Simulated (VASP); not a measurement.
A run of VASP 6.6.1 is set up as follows.

File INCAR:

```
SYSTEM = Ta
  PREC = Accurate
  ENCUT = 520
  EDIFF = 1E-6
  ISMEAR = 0
  SIGMA = 0.05
  LREAL = .FALSE.
  LASPH = .TRUE.
  NELM = 150
  ALGO = Normal
  ISIF = 2
  LWAVE = .FALSE.
  LCHARG = .FALSE.
  ISPIN = 2
  MAGMOM = 1.5 1.5
  LORBIT = 11
  LMAXMIX = 4
  GGA = PE
  NBANDS = 22
```

KPOINTS

```
regular mesh
0
G
  1 1 23
  0 0 0
```

File POSCAR:

```
Ta
1.0
   11.3000000000      0.0000000000      0.0000000000
    0.0000000000      9.3000000000      0.0000000000
    0.0000000000      0.0000000000      2.7419449560
Ta
2
Direct
    0.3969882092      0.5000000000      0.0000000000
    0.6030117908      0.5000000000      0.5000000000
```

Potentials or basis: VASP PAW PBE potentials, release 64 (Ta_pv).

Run with:

```sh
$ cat potpaw_PBE.64/Ta_pv/POTCAR > POTCAR
$ mpirun -np 1 vasp_std > vasp.out
```

(1) Predict the site moments.

(2) What does it give for the net moment?

Results:

(1) Ta +0.10 μB.

(2) 0.30 μB per cell.

Caveat: a moment this small can come from the mesh or the smearing.

Cost: the PBE single point behind this (2 atoms in its input) took 2 min of wall time on one MPI rank of Intel Xeon 6975P-C (Granite Rapids). The host was shared, so the time is rough.
